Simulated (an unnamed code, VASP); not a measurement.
## Two plane-wave programs on Sn

POSCAR

```
Sn
1.0
    0.0000000000      3.2547562903      3.2547562903
    3.2547562903      0.0000000000      3.2547562903
    3.2547562903      3.2547562903      0.0000000000
Sn
2
Direct
    0.7500000000      0.7500000000      0.7500000000
    0.5000000000      0.5000000000      0.5000000000
```

File INCAR.step1:

```
  ALGO = Normal
  EDIFF = 1E-5
  ENCUT = 520
  GGA = PE
  ISIF = 2
  ISMEAR = -1
  LASPH = True
  LREAL = False
  LWAVE = True
  NBANDS = 21
  NELM = 60
  PREC = Accurate
  SIGMA = 0.05
```

Contents of INCAR.step2:

```
  AEXX = 0.2
  AGGAC = 0.81
  AGGAX = 0.72
  ALDAC = 0.19
  ALGO = Normal
  EDIFF = 1E-6
  ENCUT = 520
  GGA = B5
  ISIF = 2
  ISMEAR = -1
  ISTART = 1
  LASPH = True
  LCHARG = True
  LELF = True
  LHFCALC = True
  LREAL = False
  LVHAR = True
  LWAVE = False
  NBANDS = 21
  NELM = 60
  PREC = Accurate
  PRECFOCK = Normal
  SIGMA = 0.05
```

Contents of KPOINTS:

```
k-points
0
Gamma
  4 4 4
```

The input input.yaml:

```yaml
crystal:
  lattice:
    - [0.0, 3.2547562903, 3.2547562903]
    - [3.2547562903, 0.0, 3.2547562903]
    - [3.2547562903, 3.2547562903, 0.0]
  atoms:
    - { symbol: Sn, position: [0.75, 0.75, 0.75] }
    - { symbol: Sn, position: [0.5, 0.5, 0.5] }
hamiltonian:
  xc: b3lyp5
  pseudopotentials: { kind: paw }
kpoints:
  mp_grid: { grid: [4, 4, 4] }
scf:
  occupations: { method: fermi_dirac, width: 0.05 }
output:
  forces: true
  stress: true
  eigenvalues: true
```

Alike in both runs: task single point; functional B3LYP5; k mesh 4 × 4 × 4; occupations fermi-dirac, width 0.05 eV; no spin polarisation.

|  | VASP | unnamed code |
| --- | --- | --- |
| version | VASP 6.6.1 | unnamed code |
| potentials or method | VASP PAW PBE potentials, release 64 (Sn_d) | unnamed-code PAW |
| plane-wave cutoff (eV) | 520 | 420 |
| valence electrons in the cell | 28 | 28 |

```csv
,VASP,unnamed code,unnamed code less VASP
gap on the k mesh at the Fermi level (eV),none,none,-
pressure (GPa),3.8,3.8,+0.06
```

VASP's potentials were made for PBE, not for B3LYP5. A gap of «none» marks a metal or a gap that the smearing closes.

The k mesh is coarse, so the values compare programs but aren't converged.

Time and hardware:

- unnamed code: 9.4 s of wall time on 2 threads of an Arm Neoverse V2, started by `dft run input.yaml --threads 2 --pin off --max-ram 5632MiB --backend cpu --events-out ev --progress --plain --runs-dir out`.

Each run was timed once on a shared host, so it is rough. A run may also have computed things that aren't shown. The unnamed code was a development build.
